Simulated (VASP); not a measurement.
AlN, 2 atoms in the cell. It takes space group I-4m2 (No. 119, tetragonal). Conventional cell: a = 3.090 Å, b = 3.090 Å, c = 4.195 Å, α = 90.00°, β = 90.00°, γ = 90.00°. Al (site symmetry -4m2) has 4 N at 1.87 Å within 2.5 Å. N (site symmetry -4m2) has 4 Al at 1.87 Å within 2.5 Å. 

- Program: VASP 6.6.1
- Task: G0W0 quasiparticle levels
- Functional: PBE
- Potentials or basis: VASP PAW PBE potentials, release 64 (Al_GW, N_GW)
- Cutoff: 500 eV
- k mesh: 6 × 6 × 6
- Occupations: gaussian, width 0.01 eV
- Spin: no spin polarisation
- Dipole correction: no
- GW scheme: G0W0
- GW iterations: 1
- Cutoff of the response function: 150
- Frequency points: 96
- Empty bands: 83
- Further INCAR settings: ALGO = EVGW0; EDIFF = 1e-08; NBANDS = 87

Potentials or basis: VASP PAW PBE potentials, release 64 (Al_GW, N_GW).

Launch:

```bash
$ cat potpaw_PBE.64/Al_GW/POTCAR potpaw_PBE.64/N_GW/POTCAR > POTCAR
$ cp INCAR.step1 INCAR
$ mpirun -np 1 vasp_std > vasp.out
$ cp INCAR.step2 INCAR
$ mpirun -np 1 vasp_std > vasp.out
$ cp INCAR.step3 INCAR
$ mpirun -np 1 vasp_std > vasp.out
```

Hardware: 1 thread of Intel(R) Xeon(R) Platinum 8375C CPU @ 2.90GHz (Ice Lake) (shared host).

How long does it take, and how much memory?

It took 8.4 min on 1 thread of Intel(R) Xeon(R) Platinum 8375C CPU @ 2.90GHz (Ice Lake) (shared host), peak memory 0.43 GiB. Counts: k points 30.
